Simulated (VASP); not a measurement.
Write the native input for VASP 6.6.1 that does the following.

```
Task                   : single point
Functional             : r2SCAN
Potentials or basis    : VASP PAW PBE potentials, release 64 (Y_sv, Ge_d)
Cutoff                 : 520 eV
k mesh                 : 7 × 7 × 4
Occupations            : fermi-dirac, width 0.05 eV
Spin                   : no spin polarisation
Hubbard terms          : Y d U = 1.0 eV
Dipole correction      : no
Further INCAR settings : ALGO = Normal; EDIFF = 1e-06; NBANDS = 40
```

The system is Y2Ge3.

```
Y Ge
1.0
     4.39243    0.00000    0.00000
    -2.19621    3.80395    0.00000
     0.00000    0.00000    7.10729
Y Ge
2 3
Direct
  0.00000 0.00000 0.27007
  0.00000 0.00000 0.72993
  0.66667 0.33333 0.00000
  0.66667 0.33333 0.50000
  0.33333 0.66667 0.00000
```

These files were run (other wordings do the same):

POSCAR

```
Y2Ge3
1.0
    4.3924264328      0.0000000000      0.0000000000
   -2.1962132164      3.8039528751      0.0000000000
    0.0000000000      0.0000000000      7.1072950000
Y Ge
2 3
Direct
    0.0000000000      0.0000000000      0.2700710000
    0.0000000000      0.0000000000      0.7299290000
    0.6666666667      0.3333333333      0.0000000000
    0.6666666667      0.3333333333      0.5000000000
    0.3333333333      0.6666666667      0.0000000000
```

INCAR.step1

```
SYSTEM = Y2Ge3
PREC     = Accurate       ! precision mode
ENCUT    = 520            ! plane-wave cutoff, eV
ISMEAR   = -1             ! smearing method
SIGMA    = 0.05           ! smearing width, eV
LREAL    = .FALSE.        ! projectors in reciprocal space
LASPH    = .TRUE.         ! aspherical terms in the spheres
NELM     = 150            ! most SCF steps
LMAXMIX  = 4              ! l up to which the mixer works
LDAU     = .TRUE.         ! DFT+U
LDAUTYPE = 2            
LDAUL    = 2 -1           ! shell
LDAUU    = 1 0            ! U, eV
LDAUJ    = 0 0          
NBANDS   = 40             ! bands
GGA      = PE             ! functional
ALGO     = Normal         ! electronic algorithm
EDIFF    = 1E-4           ! SCF threshold, eV
LWAVE    = .TRUE.         ! write WAVECAR
LCHARG   = .FALSE.        ! write CHGCAR
```

INCAR.step2

```
SYSTEM = Y2Ge3
PREC     = Accurate       ! precision mode
ENCUT    = 520            ! plane-wave cutoff, eV
EDIFF    = 1E-6           ! SCF threshold, eV
ISMEAR   = -1             ! smearing method
SIGMA    = 0.05           ! smearing width, eV
LREAL    = .FALSE.        ! projectors in reciprocal space
LASPH    = .TRUE.         ! aspherical terms in the spheres
NELM     = 150            ! most SCF steps
ALGO     = Normal         ! electronic algorithm
ISIF     = 2              ! what is computed and relaxed
LWAVE    = .FALSE.        ! write WAVECAR
LCHARG   = .FALSE.        ! write CHGCAR
LMAXMIX  = 4              ! l up to which the mixer works
LDAU     = .TRUE.         ! DFT+U
LDAUTYPE = 2            
LDAUL    = 2 -1           ! shell
LDAUU    = 1 0            ! U, eV
LDAUJ    = 0 0          
LDAUPRINT= 1            
METAGGA  = R2SCAN         ! meta-GGA
LMIXTAU  = .TRUE.       
NBANDS   = 40             ! bands
ISTART   = 1
```

KPOINTS

```
regular mesh
0
G
  7 7 4
  0 0 0
```

Potentials or basis: VASP PAW PBE potentials, release 64 (Y_sv, Ge_d).

The run is started by

```console
$ cat potpaw_PBE.64/Y_sv/POTCAR potpaw_PBE.64/Ge_d/POTCAR > POTCAR
$ cp INCAR.step1 INCAR
$ mpirun -np 1 vasp_std > vasp.out
$ cp INCAR.step2 INCAR
$ mpirun -np 1 vasp_std > vasp.out
```

It gave:

```yaml
Pressure: 0.6 GPa
Largest_force: 0.164 eV/Å
Band_gap_on_the_k_mesh: zero (bands 32 and 33 overlap by 1.50 eV)
```

Caveat: the PAW data sets were made with another functional, which shifts forces and pressure a little; U without spin polarisation on a metal has little footing; the U is typed as a test and isn't derived for this compound.

Run time: 4.8 min on 1 thread of Intel(R) Xeon(R) 6975P-C (Granite Rapids), on a shared host, peak memory 0.34 GiB.
